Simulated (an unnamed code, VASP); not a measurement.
**Ge in VASP and in the unnamed code**

The input INCAR:

```
PREC     = Accurate       # precision mode
ENCUT    = 500            # plane-wave cutoff, eV
EDIFF    = 1E-6           # SCF threshold, eV
ISMEAR   = 0              # smearing method
SIGMA    = 0.1            # smearing width, eV
LREAL    = False          # projectors in reciprocal space
LASPH    = True           # aspherical terms in the spheres
NELM     = 120            # most SCF steps
ALGO     = Normal         # electronic algorithm
ISIF     = 2              # what is computed and relaxed
LWAVE    = False          # write WAVECAR
LCHARG   = False          # write CHGCAR
GGA      = PE             # functional
NBANDS   = 66             # bands
GGA_COMPAT= False
```

File KPOINTS:

```
Automatic mesh
0
Gamma
  6 6 12
```

Contents of POSCAR:

```
Ge
1.0
    8.3218470426      0.0000000000      0.0000000000
   -4.1609235213      7.2069309453      0.0000000000
    0.0000000000      0.0000000000      2.7956700936
Ge
8
Direct
    0.3347771827      0.0000000000      0.0000000000
    0.0000000000      0.3347771827      0.0000000000
    0.6652228173      0.6652228173      0.0000000000
    0.6652228173      0.0000000000      0.0000000000
    0.0000000000      0.6652228173      0.0000000000
    0.3347771827      0.3347771827      0.0000000000
    0.3333333333      0.6666666667      0.5000000000
    0.6666666667      0.3333333333      0.5000000000
```

Input for the unnamed code:

```yaml
crystal:
  lattice:
    - [8.3218470426, 0.0, 0.0]
    - [-4.1609235213, 7.2069309453, 0.0]
    - [0.0, 0.0, 2.7956700936]
  atoms:
    - { symbol: Ge, position: [0.3347771827, 0.0, 0.0] }
    - { symbol: Ge, position: [0.0, 0.3347771827, 0.0] }
    - { symbol: Ge, position: [0.6652228173, 0.6652228173, 0.0] }
    - { symbol: Ge, position: [0.6652228173, 0.0, 0.0] }
    - { symbol: Ge, position: [0.0, 0.6652228173, 0.0] }
    - { symbol: Ge, position: [0.3347771827, 0.3347771827, 0.0] }
    - { symbol: Ge, position: [0.3333333333, 0.6666666667, 0.5] }
    - { symbol: Ge, position: [0.6666666667, 0.3333333333, 0.5] }
basis:
  ecutwfc: 420
kpoints:
  mp_grid: { grid: [6, 6, 12] }
hamiltonian:
  xc: pbe
scf:
  occupations: { method: gaussian, width: 0.1 }
  algorithm: density_mixing
output:
  forces: true
  eigenvalues: true
  stress: true
```

Alike in both runs: task single point; functional PBE; k mesh 6 × 6 × 12; occupations gaussian, width 0.1 eV; no spin polarisation.

|  | VASP | unnamed code |
| --- | --- | --- |
| version | VASP 6.6.1 | unnamed code |
| potentials or method | VASP PAW PBE potentials, release 64 (Ge_d) | scalar-relativistic, plane waves, PAW |
| plane-wave cutoff (eV) | 500 | 420 |
| valence electrons in the cell | 112 | 112 |

```tsv
	VASP	unnamed code	unnamed code less VASP
gap on the k mesh at the Fermi level (eV)	none	none	-
pressure (GPa)	0.0	0.0	+0.01
```

A gap of «none» marks a metal or a gap that the smearing closes.

Run times:

- unnamed code: 62 s of wall time on 1 thread of an Intel Xeon at 2.5 GHz (Skylake/Cascade Lake), started by `dft run input.yaml --threads 1 --pin off --max-ram 2560MiB --backend cpu --events-out ev --progress --plain --runs-dir out`.

Each run was timed once on a shared host, so it is rough. A time includes anything else that the run computed. The unnamed code was a development build.
